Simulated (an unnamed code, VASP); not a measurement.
# Two plane-wave programs on Mg5O

INCAR

```
SYSTEM = Mg5O
PREC     = Accurate       ! precision mode
ENCUT    = 600            ! plane-wave cutoff, eV
EDIFF    = 1E-6           ! SCF threshold, eV
ISMEAR   = 0              ! smearing method
SIGMA    = 0.1            ! smearing width, eV
LREAL    = .FALSE.        ! projectors in reciprocal space
LASPH    = .TRUE.         ! aspherical terms in the spheres
NELM     = 150            ! most SCF steps
ALGO     = Normal         ! electronic algorithm
ISIF     = 3              ! what is computed and relaxed
LWAVE    = .FALSE.        ! write WAVECAR
LCHARG   = .FALSE.        ! write CHGCAR
ISPIN    = 2              ! spin polarisation
MAGMOM   = 0 0 0 0 0 1    ! initial moments
LORBIT   = 11             ! projections on sites
GGA      = PE             ! functional
IBRION   = 2              ! ionic algorithm
NSW      = 90             ! ionic steps
EDIFFG   = -0.04          ! ionic threshold
```

The input KPOINTS:

```
Automatic mesh
0
G
  4 4 4
  0 0 0
```

POSCAR

```
Mg5O
1.0
    0.0000000000      3.6644584700      3.6644584700
    3.6644584700      0.0000000000      3.6644584700
    3.6644584700      3.6644584700      0.0000000000
Mg O
5 1
Direct
    0.3727328200      0.8757557300      0.8757557300
    0.8757557300      0.3727328200      0.8757557300
    0.8757557300      0.8757557300      0.3727328200
    0.8757557300      0.8757557300      0.8757557300
    0.5000000000      0.5000000000      0.5000000000
    0.2500000000      0.2500000000      0.2500000000
```

Input for the unnamed code:

```yaml
crystal:
  lattice:
    - [0.0, 3.66445847, 3.66445847]
    - [3.66445847, 0.0, 3.66445847]
    - [3.66445847, 3.66445847, 0.0]
  atoms:
    - { symbol: Mg, position: [0.37273282, 0.87575573, 0.87575573] }
    - { symbol: Mg, position: [0.87575573, 0.37273282, 0.87575573] }
    - { symbol: Mg, position: [0.87575573, 0.87575573, 0.37273282] }
    - { symbol: Mg, position: [0.87575573, 0.87575573, 0.87575573] }
    - { symbol: Mg, position: [0.5, 0.5, 0.5] }
    - { symbol: O, position: [0.25, 0.25, 0.25], spin: 1.0 }
basis:
  ecutwfc: 420
kpoints:
  mp_grid: { grid: [4, 4, 4] }
hamiltonian:
  xc: pbe
scf:
  occupations: { method: gaussian, width: 0.1 }
  lower_state_search: "off"
output:
  forces: true
  stress: true
  eigenvalues: true
  populations: true
magnetization:
  spin_polarized: true
relax:
  adjacent_minimum: "off"
  f_tol: 0.04
  max_steps: 70
  cell: { stress_tol: 0.4 }
```

Change from the starting cell: species swapped into the Be5Fe type (F-43m, No. 216).

Alike in both runs: task relaxation of cell and atoms; functional PBE; k mesh 4 × 4 × 4; occupations gaussian, width 0.1 eV; collinear spin.

```csv
,VASP,unnamed code
version,VASP 6.6.1,unnamed code
potentials or method,"VASP PAW PBE potentials, release 64 (Mg, O), cutoff 600 eV","scalar-relativistic, plane waves, PAW"
valence electrons in the cell,16,56
```

|  | VASP | unnamed code | unnamed code less VASP |
| --- | --- | --- | --- |
| gap on the k mesh at the Fermi level, each at its own relaxed structure (eV) | none | none | - |
| net moment per atom (μB) | 0.24 | 0.24 | -0.001 |
| size of the moment on the site where the two differ most (μB) | 0.53 | 0.62 | +0.097 |
| relaxed volume (Å³/atom) | 21.79 | 21.83 | +0.048 |
| relaxed cell length with the largest relative difference (Å) | 5.697 | 5.701 | +0.0042 |

Site moments also hang on the region over which each program counts them. A gap of «none» marks a metal or a gap that the smearing closes. VASP's potentials hold 16 valence electrons a cell and the unnamed code's 56, so a difference there can come from the potentials and not from the codes.

The k mesh is coarse, so the values compare programs but aren't converged. Noted on VASP's run: the volume moved by over 15 %.

Time and hardware:

|  | unnamed code | VASP |
| --- | --- | --- |
| wall time | 49 s | not given |
| run on | 1 thread | 1 core |
| processor | Intel Xeon Platinum 8259CL (Skylake/Cascade Lake) | Intel Xeon Platinum 8488C (Sapphire Rapids) |
| launch command | `dft run input.yaml --threads 1 --pin off --max-ram 2560MiB --backend cpu --events-out ev --progress --plain --runs-dir out` | `mpirun -np 1 vasp_std > vasp.out` |

Each time is that of a single run on a shared host, so it is rough. The unnamed code's time covers its whole relaxation, of 7 steps. The unnamed code was a development build.
